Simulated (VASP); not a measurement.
SbRu2:

```
Sb Ru
1.0
     0.00000    3.83519    3.83519
     3.83519    0.00000    3.83519
     3.83519    3.83519    0.00000
Sb Ru
2 4
Cartesian
  3.8352 3.8352 3.8352
  5.7528 5.7528 5.7528
  0.9588 0.9588 0.9588
  0.9588 2.8764 2.8764
  2.8764 2.8764 0.9588
  2.8764 0.9588 2.8764
```

The cell was generated, and may not be a known phase.

- Program: VASP 6.6.1
- Task: relaxation of cell and atoms
- Functional: PBE
- Potentials or basis: VASP PAW PBE potentials, release 64 (Sb, Ru_pv)
- Cutoff: 600 eV
- k mesh: 4 × 4 × 4
- Occupations: gaussian, width 0.1 eV
- Spin: no spin polarisation

At the start: pressure -12.7 GPa; volume 18.80 Å³/atom.

Question: How do energy, volume and symmetry change on relaxing?

Answer: Over 4 steps the energy falls by 68.4 meV/atom and the volume is 17.22 Å³/atom (-8.4 %); space group Fd-3m (No. 227, to 0.1 Å) before and after.

Step by step:
| step | energy change (eV) | largest force (eV/Å) | pressure (GPa) | volume (Å³) |
| --- | --- | --- | --- | --- |
| 1 | 0.0000 | 0.0000 | -12.68 | 112.82 |
| 2 | 0.7424 | 0.0000 | 32.37 | 90.23 |
| 3 | -0.4101 | 0.0000 | -0.48 | 103.56 |
| 4 | -0.4106 | 0.0000 | -0.09 | 103.33 |

Final structure:
```cif
data_structure
_symmetry_space_group_name_H-M 'P 1'
_symmetry_Int_Tables_number 1
_cell_length_a 5.2672
_cell_length_b 5.2672
_cell_length_c 5.2672
_cell_angle_alpha 60.000
_cell_angle_beta 60.000
_cell_angle_gamma 60.000
_cell_volume 103.33
loop_
_atom_site_label
_atom_site_type_symbol
_atom_site_fract_x
_atom_site_fract_y
_atom_site_fract_z
_atom_site_occupancy
Sb1 Sb 0.50000 0.50000 0.50000 1
Sb2 Sb 0.75000 0.75000 0.75000 1
Ru1 Ru 0.12500 0.12500 0.12500 1
Ru2 Ru 0.62500 0.12500 0.12500 1
Ru3 Ru 0.12500 0.12500 0.62500 1
Ru4 Ru 0.12500 0.62500 0.12500 1
```

Cost: the PBE cell relaxation behind this (6 atoms in its input) took 3.3 min of wall time on one MPI rank of Intel Xeon Platinum 8488C (Sapphire Rapids). Command: `mpirun -np 1 vasp_std > vasp.out`. The host was shared with other jobs.
